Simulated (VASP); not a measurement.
# Mn (Fm-3m) in VASP: further runs, part 2 of 2

VASP 6.6.1. Earlier steps stand in the parts before.

**4. Single point, PBE, collinear spin, ferromagnetic start**

This run uses another cell than the first one, of 10.75 Å³/atom.

Input file INCAR:

```
SYSTEM = Mn
  ALGO = Normal
  EDIFF = 1E-6
  ENCUT = 520
  GGA = PE
  ISIF = 2
  ISMEAR = -1
  ISPIN = 2
  LASPH = .True.
  LCHARG = .False.
  LMAXMIX = 4
  LORBIT = 11
  LREAL = .False.
  LWAVE = .False.
  MAGMOM = 4
  NBANDS = 16
  NELM = 150
  PREC = Accurate
  SIGMA = 0.08
```

Input file KPOINTS:

```
k-points
0
Gamma
  16 16 16
  0 0 0
```

Input file POSCAR:

```
Mn
1.0
    0.0000000000      1.7518081847      1.7518081847
    1.7518081847      0.0000000000      1.7518081847
    1.7518081847      1.7518081847      0.0000000000
Mn
1
Direct
    0.0000000000      0.0000000000      0.0000000000
```

Potentials or basis: VASP PAW PBE potentials, release 64 (Mn_pv).

Launch:

```
$ cat potpaw_PBE.64/Mn_pv/POTCAR > POTCAR
$ mpirun -np 1 vasp_std > vasp.out
```

OUTCAR:

```text
SYSTEM = Mn
   EDIFF = 1E-6
   ENCUT = 520
   GGA = PE
   ISIF = 2
   ISMEAR = -1
   ISPIN = 2
   LASPH = .True.
   LORBIT = 11
   LREAL = .False.
   NELM = 150
   PREC = Accurate

 ion  position               nearest neighbor table
   1  0.000  0.000  0.000-

  LATTYP: Found a face centered cubic cell.
 ALAT       =     3.5036163694

  Lattice vectors:

 A1 = (   0.0000000000,   1.7518081847,   1.7518081847)
 A2 = (   1.7518081847,   0.0000000000,   1.7518081847)
 A3 = (   1.7518081847,   1.7518081847,   0.0000000000)

Analysis of symmetry for initial positions (statically):
=====================================================================
 Subroutine PRICEL returns:
 Original cell was already a primitive cell.

 Routine SETGRP: Setting up the symmetry group for a
 face centered cubic supercell.

 Subroutine GETGRP returns: Found 48 space group operations
 (whereof 48 operations were pure point group operations)
 out of a pool of 48 trial point group operations.

The static configuration has the point symmetry O_h .

Analysis of symmetry for dynamics (positions and initial velocities):
=====================================================================
 Subroutine PRICEL returns:
 Original cell was already a primitive cell.

 Routine SETGRP: Setting up the symmetry group for a
 face centered cubic supercell.

 Subroutine GETGRP returns: Found 48 space group operations
 (whereof 48 operations were pure point group operations)
 out of a pool of 48 trial point group operations.

The dynamic configuration has the point symmetry O_h .

Analysis of structural, dynamic, and magnetic symmetry:
=====================================================================
 Subroutine PRICEL returns:
 Original cell was already a primitive cell.

 Routine SETGRP: Setting up the symmetry group for a
 face centered cubic supercell.
[... 132 lines left out ...]
   LEPSILON=     F    determine dielectric tensor
   LRPA    =     F    only Hartree local field effects (RPA)
 spin polarized calculation
  energy-cutoff  :      520.00
  volume of cell :       10.75
 maximum number of plane-waves:       303
   NGX =  9   NGY =  9   NGZ =  9

 number of electron      12.9999998 magnetization       0.0001159

 Free energy of the ion-electron system (eV)
  ---------------------------------------------------
  ext. energy  EPLUGINS =         0.00000000
  ---------------------------------------------------
  free energy    TOTEN  =        -8.93098649 eV

  energy without entropy =       -8.89942110  energy(sigma->0) =       -8.91520380

 E-fermi :  10.4884     XC(G=0): -14.0189

 val. band max:       10.4851898949   @ k =  -0.2500   0.3125   0.0625
 cond. band min:      10.5000716235   @ k =   0.3750   0.3125   0.0000
 fundamental gap:      0.0148817285
 Fermi energy:        10.4884029252

 spin component 1

 k-point     1 :       0.0000    0.0000    0.0000
  band No.  band energies     occupation
      1     -37.1660      1.00000
      2     -37.1660      1.00000
      3     -37.1660      1.00000
      4       2.1861      1.00000
      5       9.3441      1.00000
      6       9.3441      1.00000
[... 435 lines left out ...]
      5       9.1489      1.00000
      6       9.4706      1.00000
[... 8 lines left out ...]
     15      42.0007      0.00000
     16      43.1016      0.00000

 [... further k-points ...]

 spin component 2

 k-point     1 :       0.0000    0.0000    0.0000
  band No.  band energies     occupation
      1     -37.1659      1.00000
      2     -37.1659      1.00000
      3     -37.1659      1.00000
      4       2.1861      1.00000
      5       9.3442      1.00000
      6       9.3442      1.00000
[... 435 lines left out ...]
      5       9.1490      1.00000
      6       9.4707      1.00000
[... 8 lines left out ...]
     15      42.0008      0.00000
     16      43.1016      0.00000

 [... further k-points ...]

------------------------ aborting loop because EDIFF is reached ----------------------------------------

  FORCE on cell =-STRESS in cart. coord.  units (eV):
  Direction    XX          YY          ZZ          XY          YZ          ZX
  --------------------------------------------------------------------------------------
  -------------------------------------------------------------------------------------
  Total       -0.0100181     -0.0100181     -0.0100181      0.0000000      0.0000000      0.0000000
  in kB       -1.4928098     -1.4928098     -1.4928098      0.0000000      0.0000000      0.0000000
  external PRESSURE =      -1.4928098 kB  Pullay stress =       0.0000000 kB

 VOLUME and BASIS-vectors are now :
 -----------------------------------------------------------------------------
  energy-cutoff  :      520.00
  volume of cell :       10.75
      direct lattice vectors                 reciprocal lattice vectors
     0.000000000  1.751808185  1.751808185    -0.285419377  0.285419377  0.285419377
     1.751808185  0.000000000  1.751808185     0.285419377 -0.285419377  0.285419377
     1.751808185  1.751808185  0.000000000     0.285419377  0.285419377 -0.285419377

 POSITION                                       TOTAL-FORCE (eV/Angst)
 -----------------------------------------------------------------------------------
      0.00000      0.00000      0.00000         0.000000     -0.000000     -0.000000
 -----------------------------------------------------------------------------------
    total drift:                                0.000000     -0.000000     -0.000000

  FREE ENERGIE OF THE ION-ELECTRON SYSTEM (eV)
  ---------------------------------------------------
  free  energy   TOTEN  =        -8.9309864931 eV

  energy  without entropy=       -8.8994211038  energy(sigma->0) =       -8.91520380

 total charge

# of ion       s       p       d       tot
------------------------------------------
    1        0.427   6.406   5.148  11.980

 magnetization (x)

# of ion       s       p       d       tot
------------------------------------------
    1        0.000   0.000   0.000   0.000
```

OSZICAR:

```text
N       E                     dE             d eps       ncg     rms          rms(c)
DAV:   1     0.820708293805E+02    0.82071E+02   -0.69256E+03  9488   0.107E+03
DAV:   2    -0.712871469638E+01   -0.89200E+02   -0.84412E+02 10280   0.269E+02
DAV:   3    -0.889493581170E+01   -0.17662E+01   -0.17626E+01 10880   0.404E+01
DAV:   4    -0.890043116870E+01   -0.54954E-02   -0.54952E-02 11384   0.223E+00
DAV:   5    -0.890046295748E+01   -0.31789E-04   -0.31791E-04 10856   0.151E-01    0.184E+01
DAV:   6    -0.879436882475E+01    0.10609E+00   -0.20520E+00 11432   0.268E+01    0.374E+00
DAV:   7    -0.888895502201E+01   -0.94586E-01   -0.14485E-01  9896   0.336E+00    0.279E+00
DAV:   8    -0.891799261726E+01   -0.29038E-01   -0.72429E-03 10600   0.131E+00    0.127E+00
DAV:   9    -0.892875035582E+01   -0.10758E-01   -0.17838E-02 10800   0.155E+00    0.397E-01
DAV:  10    -0.893026608495E+01   -0.15157E-02   -0.65726E-03  9880   0.597E-01    0.225E-01
DAV:  11    -0.893068192350E+01   -0.41584E-03   -0.93359E-04 10728   0.199E-01    0.122E-01
DAV:  12    -0.893087345898E+01   -0.19154E-03   -0.19366E-04 11808   0.115E-01    0.606E-02
DAV:  13    -0.893095974083E+01   -0.86282E-04   -0.24330E-04 10792   0.121E-01    0.215E-02
DAV:  14    -0.893097261719E+01   -0.12876E-04   -0.17586E-05  9808   0.275E-02    0.138E-02
DAV:  15    -0.893098423817E+01   -0.11621E-04   -0.63548E-05 10696   0.418E-02    0.648E-03
DAV:  16    -0.893098624844E+01   -0.20103E-05   -0.10152E-05 10816   0.186E-02    0.207E-03
DAV:  17    -0.893098649312E+01   -0.24468E-06   -0.38986E-07  4768   0.449E-03
   1 F= -.89309865E+01 E0= -.89152038E+01  d E =-.315654E-01  mag=     0.0003
```

stdout:

```text
POSCAR found type information on POSCAR Mn
 POSCAR found :  1 types and       1 ions
 scaLAPACK will be used
 LDA part: xc-table for (Slater+PW92), standard interpolation
 POSCAR, INCAR and KPOINTS ok, starting setup
 FFT: planning ... GRIDC
 FFT: planning ... GRID_SOFT
 FFT: planning ... GRID
 WAVECAR not read
 entering main loop
```

Wall time 60 s (1 thread of Intel Xeon Platinum 8259CL at 2.50GHz (Skylake/Cascade Lake), shared host); peak memory 0.15 GiB.

What came out:

```yaml
Free_energy: -8.9310 eV
Pressure: -0.1 GPa
Net_moment: 0.00 μB per cell
Valence_electrons_inside_the_program's_atomic_spheres: Mn 11.98
```

**5. Single point, PBE, collinear spin, ferromagnetic start (11.02 Å³/atom)**

This run uses another cell than the first one, of 11.02 Å³/atom.

INCAR: that of step 4 with these lines changed.

```diff
@@ -9,3 +9,4 @@
   LASPH = .True.
-  LCHARG = .False.
+  LCHARG = .True.
+  LELF = .True.
   LMAXMIX = 4
@@ -13,2 +14,3 @@
   LREAL = .False.
+  LVHAR = .True.
   LWAVE = .False.
```

KPOINTS is that of step 4.

Input file POSCAR:

```
Mn
1.0
    0.0000000000      1.7662865948      1.7662865948
    1.7662865948      0.0000000000      1.7662865948
    1.7662865948      1.7662865948      0.0000000000
Mn
1
Direct
    0.0000000000      0.0000000000      0.0000000000
```

Launch:

```
$ cat potpaw_PBE.64/Mn_pv/POTCAR > POTCAR
$ mpirun -np 1 vasp_std > vasp.out
```

Wall time 70 s (1 thread of Intel Xeon Platinum 8259CL at 2.50GHz (Skylake/Cascade Lake), shared host); peak memory 0.16 GiB.

Results (log left out):

```
Free energy                                           : -8.9253 eV
Pressure                                              : -6.7 GPa
Net moment                                            : 0.00 μB per cell
Valence electrons inside the program's atomic spheres : Mn 11.93
```

Levels at points of the mesh, in eV from the Fermi level:
Spin up:
| k point | band 4 | band 5 | band 6 | band 7 | band 8 | band 9 | band 10 | band 11 |
| --- | --- | --- | --- | --- | --- | --- | --- | --- |
| (0.00, 0.00, 0.00) | -8.19 | -1.10 | -1.10 | -1.10 | 0.52 | 0.52 | 21.23 | 26.87 |
| (0.50, 0.00, 0.00) | -4.41 | -1.21 | -1.21 | 0.47 | 1.65 | 1.65 | 8.76 | 20.06 |
| (0.50, 0.50, 0.00) | -4.56 | -3.78 | 1.61 | 1.94 | 1.94 | 3.44 | 11.97 | 15.63 |
Spin down:
| k point | band 3 | band 4 | band 5 | band 6 | band 7 | band 8 | band 9 | band 10 | band 11 | band 12 |
| --- | --- | --- | --- | --- | --- | --- | --- | --- | --- | --- |
| (0.00, 0.00, 0.00) | -47.67 | -8.19 | -1.10 | -1.10 | -1.10 | 0.52 | 0.52 | 21.23 | 26.87 | 26.87 |
| (0.50, 0.00, 0.00) | -47.76 | -4.41 | -1.21 | -1.21 | 0.47 | 1.65 | 1.65 | 8.76 | 20.06 | 25.75 |
| (0.50, 0.50, 0.00) | -47.92 | -4.56 | -3.78 | 1.61 | 1.94 | 1.94 | 3.44 | 11.97 | 15.63 | 15.63 |

Caveat: the cell stands under tension.

**6. Single point, PBE, collinear spin, ferromagnetic start (11.29 Å³/atom)**

This run uses another cell than the first one, of 11.29 Å³/atom.

Input file INCAR:

```
  PREC = Accurate
  ENCUT = 520
  EDIFF = 1E-6
  ISMEAR = -1
  SIGMA = 0.08
  LREAL = False
  LASPH = True
  NELM = 150
  ALGO = Normal
  ISIF = 2
  LWAVE = False
  LCHARG = True
  ISPIN = 2
  MAGMOM = 4
  LORBIT = 11
  LMAXMIX = 4
  GGA = PE
  LELF = True
  LVHAR = True
  NBANDS = 16
```

Input file KPOINTS:

```
regular mesh
0
Gamma
  16 16 16
```

Input file POSCAR:

```
Mn
1.0
    0.0000000000      1.7805314567      1.7805314567
    1.7805314567      0.0000000000      1.7805314567
    1.7805314567      1.7805314567      0.0000000000
Mn
1
Direct
    0.0000000000      0.0000000000      0.0000000000
```

Potentials or basis: VASP PAW PBE potentials, release 64 (Mn_pv).

Launch:

```
$ cat potpaw_PBE.64/Mn_pv/POTCAR > POTCAR
$ mpirun -np 1 vasp_std > vasp.out
```

It took 80 s on 1 thread of Intel Xeon Platinum 8259CL at 2.50GHz (Skylake/Cascade Lake), shared host; peak memory 0.16 GiB.

Results (log left out):

* Free energy: -8.9094 eV
* Pressure: -12.4 GPa
* Net moment: 0.00 μB per cell
* Valence electrons inside the program's atomic spheres: Mn 11.89

Levels at points of the mesh, in eV from the Fermi level:
Spin up:
| k point | band 5 | band 6 | band 7 | band 8 | band 9 | band 10 |
| --- | --- | --- | --- | --- | --- | --- |
| (0.00, 0.00, 0.00) | -1.06 | -1.06 | -1.06 | 0.51 | 0.51 | 21.07 |
| (0.50, 0.00, 0.00) | -1.17 | -1.17 | 0.45 | 1.59 | 1.59 | 8.51 |
| (0.50, 0.50, 0.00) | -3.65 | 1.56 | 1.88 | 1.88 | 3.35 | 11.69 |
Spin down:
| k point | band 4 | band 5 | band 6 | band 7 | band 8 | band 9 | band 10 | band 11 |
| --- | --- | --- | --- | --- | --- | --- | --- | --- |
| (0.00, 0.00, 0.00) | -8.08 | -1.06 | -1.06 | -1.06 | 0.50 | 0.50 | 21.07 | 26.55 |
| (0.50, 0.00, 0.00) | -4.29 | -1.17 | -1.17 | 0.45 | 1.59 | 1.59 | 8.50 | 19.90 |
| (0.50, 0.50, 0.00) | -4.42 | -3.65 | 1.55 | 1.88 | 1.88 | 3.35 | 11.68 | 15.37 |

Caveat: the cell stands under tension.
